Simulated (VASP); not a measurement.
# Ba7Zr8O23 (a cell with a defect) in VASP: settings compared, part 2 of 2

VASP 6.6.1. Earlier steps stand in the parts before.

### Step 3. Single point, r2SCAN

Input file POSCAR:

```
Ba7Zr8O23
1.0
    8.3619610000      0.0000000000      0.0000000000
    0.0000000000      8.3619610000      0.0000000000
    0.0000000000      0.0000000000      8.3619610000
Ba Zr O
7 8 23
Direct
    0.9913670000      0.9918450000      0.9989670000
    0.9908400000      0.9911120000      0.5002570000
    0.9901170000      0.5062000000      0.0002900000
    0.9782380000      0.5052430000      0.5000180000
    0.5057790000      0.9905090000      0.0002730000
    0.5048280000      0.9786220000      0.4999710000
    0.5064140000      0.5068430000      0.0014510000
    0.2526690000      0.2531430000      0.2675080000
    0.2527470000      0.2532780000      0.7329600000
    0.2501380000      0.7465860000      0.2485340000
    0.2504730000      0.7460630000      0.7516600000
    0.7462030000      0.2505110000      0.2485650000
    0.7456830000      0.2508360000      0.7515650000
    0.7455380000      0.7459820000      0.2526270000
    0.7453810000      0.7457710000      0.7474580000
    0.2423170000      0.2434620000      0.5001440000
    0.2478250000      0.7577990000      0.0002280000
    0.2444320000      0.7692720000      0.5003350000
    0.7569920000      0.2478940000      0.0002260000
    0.7689610000      0.2451110000      0.5002750000
    0.7510630000      0.7517800000      0.0003770000
    0.7588160000      0.7588540000      0.5003640000
    0.0082690000      0.2499870000      0.2294200000
    0.0090650000      0.2508620000      0.7716540000
    0.0001780000      0.7512590000      0.2529040000
    0.0002660000      0.7515360000      0.7481780000
    0.4942630000      0.2463680000      0.2152420000
    0.4952020000      0.2469860000      0.7835450000
    0.4991590000      0.7617310000      0.2443800000
    0.4992900000      0.7627640000      0.7565430000
    0.2496130000      0.0086390000      0.2298880000
    0.2502080000      0.0095340000      0.7715020000
    0.2459430000      0.4947060000      0.2150730000
    0.2469650000      0.4955430000      0.7840140000
    0.7508910000      0.0005540000      0.2532440000
    0.7515720000      0.0006310000      0.7479070000
    0.7614100000      0.4995290000      0.2441160000
    0.7620760000      0.4996720000      0.7569180000
```

Input file INCAR.step1:

```
  PREC = Accurate
  ENCUT = 520
  ISMEAR = -1
  SIGMA = 0.05
  LREAL = Auto
  LASPH = True
  NELM = 80
  NBANDS = 177
  ISYM = 0
  GGA = PE
  ALGO = Normal
  EDIFF = 1E-4
  LWAVE = True
  LCHARG = False
```

Input file INCAR.step2:

```
  PREC = Accurate
  ENCUT = 520
  EDIFF = 1E-6
  ISMEAR = -1
  SIGMA = 0.05
  LREAL = Auto
  LASPH = True
  NELM = 80
  ALGO = Normal
  ISIF = 2
  LWAVE = False
  LCHARG = False
  METAGGA = R2SCAN
  LMIXTAU = True
  NBANDS = 177
  ISYM = 0
  ISTART = 1
```

Input file KPOINTS:

```
Automatic mesh
0
Gamma
  1 1 1
  0.25 0.25 0.25
```

Potentials or basis: VASP PAW PBE potentials, release 64 (Ba_sv, Zr_sv, O).

On the command line:

```sh
> cat potpaw_PBE.64/Ba_sv/POTCAR potpaw_PBE.64/Zr_sv/POTCAR potpaw_PBE.64/O/POTCAR > POTCAR
> cp INCAR.step1 INCAR
> mpirun -np 1 vasp_std > vasp.out
> cp INCAR.step2 INCAR
> mpirun -np 1 vasp_std > vasp.out
```

OUTCAR:

```text
PREC = Accurate
   ENCUT = 520
   EDIFF = 1E-6
   ISMEAR = -1
   LREAL = Auto
   LASPH = True
   NELM = 80
   ISIF = 2
   METAGGA = R2SCAN
   ISYM = 0
   ISTART = 1

 ion  position               nearest neighbor table
   1  0.991  0.992  0.999-  21 2.84  32 2.89  24 2.89  23 2.90  31 2.90  19 2.90  17 2.90  36 2.90
                            26 2.91  25 2.93  35 2.93  15 3.59  14 3.60  13 3.63  11 3.63  12 3.64
   2  0.991  0.991  0.500-  22 2.75  18 2.82  20 2.82  36 2.88  35 2.88  25 2.88  26 2.88  16 2.98
                            31 3.13  23 3.14  32 3.14  24 3.15  15 3.56  14 3.56  10 3.65  12 3.65
   3  0.990  0.506  0.000-  38 2.79  33 2.79  37 2.80  34 2.81  21 2.87  24 2.87  23 2.88  19 2.91
                            26 2.94  25 2.94  17 3.01  14 3.56  15 3.56  12 3.61  13 3.61  10 3.62
   4  0.978  0.505  0.500-  20 2.79  22 2.80  37 2.81  38 2.81  25 2.92  26 2.93  16 3.11  23 3.12
                            24 3.12  18 3.14  34 3.27  33 3.27  15 3.48  14 3.48  12 3.57  13 3.57
   5  0.506  0.991  0.000-  30 2.79  27 2.80  29 2.80  28 2.81  21 2.86  32 2.87  31 2.88  17 2.91
                            35 2.95  36 2.95  19 3.01  14 3.56  15 3.56  10 3.61  11 3.61  12 3.62
   6  0.505  0.979  0.500-  18 2.79  29 2.80  30 2.80  22 2.81  35 2.92  36 2.93  31 3.12  16 3.12
                            32 3.12  20 3.14  28 3.27  27 3.27  14 3.48  15 3.48  10 3.57  11 3.57
   7  0.506  0.507  0.001-  33 2.82  27 2.82  34 2.83  28 2.84  21 2.89  37 2.94  29 2.94  38 2.96
                            30 2.96  19 3.01  17 3.01  14 3.52  15 3.53  10 3.59  12 3.59  11 3.60
   8  0.253  0.253  0.268-  16 1.95  27 2.07  33 2.07  23 2.07  31 2.07   2 3.66   4 3.67   6 3.67
                             7 3.74   3 3.78   5 3.78   1 3.82   9 3.89
   9  0.253  0.253  0.733-  16 1.95  24 2.06  32 2.06  34 2.07  28 2.07   2 3.66   4 3.67   6 3.68
[... 22 lines left out ...]
  25  0.000  0.751  0.253-  10 2.09  14 2.13   2 2.88   4 2.92   1 2.93   3 2.94
  26  0.000  0.752  0.748-  11 2.09  15 2.13   2 2.88   1 2.91   4 2.93   3 2.94
  27  0.494  0.246  0.215-   8 2.07  12 2.13   5 2.80   7 2.82   6 3.27
  28  0.495  0.247  0.784-   9 2.07  13 2.11   5 2.81   7 2.84   6 3.27
  29  0.499  0.762  0.244-  14 2.07  10 2.09   5 2.80   6 2.80   7 2.94
  30  0.499  0.763  0.757-  15 2.06  11 2.09   5 2.79   6 2.80   7 2.96
  31  0.250  0.009  0.230-   8 2.07  10 2.20   5 2.88   1 2.90   6 3.12   2 3.13
  32  0.250  0.010  0.772-   9 2.06  11 2.21   5 2.87   1 2.89   6 3.12   2 3.14
  33  0.246  0.495  0.215-   8 2.07  10 2.13   3 2.79   7 2.82   4 3.27
  34  0.247  0.496  0.784-   9 2.07  11 2.11   3 2.81   7 2.83   4 3.27
[... 189 lines left out ...]
   NGX = 31   NGY = 31   NGZ = 31

 number of electron     304.0000008 magnetization

 Free energy of the ion-electron system (eV)
  ---------------------------------------------------
  ext. energy  EPLUGINS =         0.00000000
  ---------------------------------------------------
  free energy    TOTEN  =      -638.44451256 eV

  energy without entropy =     -638.44451256  energy(sigma->0) =     -638.44451256

 E-fermi :   4.3330     XC(G=0): -10.9894

 val. band max:        2.9291174454   @ k =  -0.2500  -0.2500   0.2500
 cond. band min:       6.4469142799   @ k =   0.2500  -0.2500   0.2500
 fundamental gap:      3.5177968345
 Fermi energy:         4.3329749802

 k-point     1 :       0.2500    0.2500    0.2500
  band No.  band energies     occupation
      1     -45.8729      2.00000
      2     -45.8644      2.00000
      3     -45.6143      2.00000
      4     -45.6137      2.00000
      5     -45.6047      2.00000
      6     -45.6018      2.00000
[... 657 lines left out ...]
    163       8.7576      0.00000
    164       8.7698      0.00000
 [bands above 164 left out]

------------------------ aborting loop because EDIFF is reached ----------------------------------------

  FORCE on cell =-STRESS in cart. coord.  units (eV):
  Direction    XX          YY          ZZ          XY          YZ          ZX
  --------------------------------------------------------------------------------------
  -------------------------------------------------------------------------------------
  Total        6.1650890      6.1413708     12.1166014     -0.7572711     -0.0151578     -0.0192767
  in kB       16.8937290     16.8287357     33.2022098     -2.0750929     -0.0415359     -0.0528225
  external PRESSURE =      22.3082248 kB  Pullay stress =       0.0000000 kB

 VOLUME and BASIS-vectors are now :
 -----------------------------------------------------------------------------
  energy-cutoff  :      520.00
  volume of cell :      584.69
      direct lattice vectors                 reciprocal lattice vectors
     8.361961000  0.000000000  0.000000000     0.119589173  0.000000000  0.000000000
     0.000000000  8.361961000  0.000000000     0.000000000  0.119589173  0.000000000
     0.000000000  0.000000000  8.361961000     0.000000000  0.000000000  0.119589173

 POSITION                                       TOTAL-FORCE (eV/Angst)
 -----------------------------------------------------------------------------------
      8.28977      8.29377      8.35332         0.048048      0.046004      0.042652
      8.28537      8.28764      4.18313         0.128497      0.131308     -0.006763
      8.27932      4.23282      0.00242         0.060743     -0.004566     -0.013487
      8.17999      4.22482      4.18113         0.218188     -0.039220      0.010847
      4.22930      8.28260      0.00228        -0.003696      0.067939     -0.013939
      4.22135      8.18320      4.18074        -0.042022      0.220346      0.014926
[... 30 lines left out ...]
      6.36688      4.17704      2.04129        -0.085950     -0.016607      0.025903
      6.37245      4.17824      6.32932        -0.095441     -0.015700     -0.044265
 -----------------------------------------------------------------------------------
    total drift:                                0.017480      0.023259      0.001217

  FREE ENERGIE OF THE ION-ELECTRON SYSTEM (eV)
  ---------------------------------------------------
  free  energy   TOTEN  =      -638.4445125619 eV

  energy  without entropy=     -638.4445125619  energy(sigma->0) =     -638.44451256
```

OUTCAR.step1:

```text
PREC = Accurate
   ENCUT = 520
   ISMEAR = -1
   LREAL = Auto
   LASPH = True
[... 957 lines left out ...]
      4.22930      8.28260      0.00228        -0.023251      0.078073     -0.013398
      4.22135      8.18320      4.18074        -0.040516      0.181941      0.013991
[... 30 lines left out ...]
      6.36688      4.17704      2.04129        -0.090133     -0.015520      0.044832
      6.37245      4.17824      6.32932        -0.097469     -0.014513     -0.061626
 -----------------------------------------------------------------------------------
    total drift:                                0.013226      0.017772      0.001551

  FREE ENERGIE OF THE ION-ELECTRON SYSTEM (eV)
  ---------------------------------------------------
  free  energy   TOTEN  =      -318.0050743769 eV

  energy  without entropy=     -318.0050743769  energy(sigma->0) =     -318.00507438
```

OSZICAR.step1:

```text
N       E                     dE             d eps       ncg     rms          rms(c)
DAV:   1     0.290445944129E+04    0.29045E+04   -0.16335E+05  1416   0.168E+03
DAV:   2    -0.904580898234E+02   -0.29949E+04   -0.29032E+04  1748   0.437E+02
DAV:   3    -0.359363163975E+03   -0.26891E+03   -0.26764E+03  1768   0.131E+02
DAV:   4    -0.378908601100E+03   -0.19545E+02   -0.19533E+02  2304   0.298E+01
DAV:   5    -0.380652587355E+03   -0.17440E+01   -0.17438E+01  2208   0.576E+00    0.809E+01
DAV:   6    -0.317657421969E+03    0.62995E+02   -0.37985E+02  1712   0.484E+01    0.368E+01
DAV:   7    -0.318082389236E+03   -0.42497E+00   -0.35872E+01  1808   0.141E+01    0.198E+01
DAV:   8    -0.317951141544E+03    0.13125E+00   -0.33274E+00  1808   0.493E+00    0.214E+00
DAV:   9    -0.317983397916E+03   -0.32256E-01   -0.47440E-01  1992   0.162E+00    0.148E+00
DAV:  10    -0.318001792844E+03   -0.18395E-01   -0.11836E-01  1656   0.108E+00    0.538E-01
DAV:  11    -0.318001831361E+03   -0.38517E-04   -0.21617E-02  1760   0.464E-01    0.192E-01
DAV:  12    -0.318003595313E+03   -0.17640E-02   -0.29287E-03  1768   0.144E-01    0.103E-01
DAV:  13    -0.318004872956E+03   -0.12776E-02   -0.17052E-03  1456   0.104E-01    0.593E-02
DAV:  14    -0.318005037705E+03   -0.16475E-03   -0.29941E-04  1200   0.578E-02    0.312E-02
DAV:  15    -0.318005074377E+03   -0.36672E-04   -0.24670E-04  1176   0.419E-02
   1 F= -.31800507E+03 E0= -.31800507E+03  d E =-.336083E-10
```

Wall time 58 min (1 thread of Oxide Virtual Turin-like, shared host); peak memory 0.78 GiB.

What came out:

```yaml
Free_energy: -638.4445 eV
Pressure: 2.2 GPa
Largest_force: 0.225 eV/Å
Band_gap_on_the_k_mesh: 3.52 eV
```

Forces on the atoms (eV/Å):
```
Ba   0.048  0.046  0.043
Ba   0.128  0.131 -0.007
Ba   0.061 -0.005 -0.013
Ba   0.218 -0.039  0.011
Ba  -0.004  0.068 -0.014
Ba  -0.042  0.220  0.015
Ba   0.025  0.017 -0.050
Zr   0.050  0.051 -0.058
Zr   0.099  0.087  0.014
Zr   0.045 -0.048  0.080
Zr   0.050 -0.024 -0.070
Zr  -0.051  0.055  0.067
Zr  -0.031  0.054 -0.059
Zr  -0.026 -0.041  0.078
Zr  -0.029 -0.033 -0.032
O    0.023  0.015  0.017
O   -0.003 -0.034  0.007
O   -0.002 -0.108 -0.009
O   -0.028 -0.003  0.002
O   -0.105 -0.006 -0.006
O   -0.001  0.000 -0.001
O   -0.081 -0.074 -0.016
O    0.012 -0.002  0.033
O   -0.020 -0.018 -0.042
O   -0.008 -0.018 -0.003
O    0.008 -0.012 -0.013
O   -0.003  0.006  0.121
O   -0.052 -0.011 -0.073
O   -0.022 -0.082  0.021
O   -0.017 -0.099 -0.038
O    0.001  0.012  0.030
O   -0.017 -0.022 -0.044
O    0.007 -0.003  0.120
O   -0.014 -0.043 -0.074
O   -0.022 -0.009 -0.006
O   -0.016  0.003 -0.013
O   -0.086 -0.017  0.026
O   -0.095 -0.016 -0.044
```

Caveat: the PAW data sets were made with another functional, which shifts forces and pressure a little; spin-orbit coupling is left out, which moves the levels of the heavy elements.
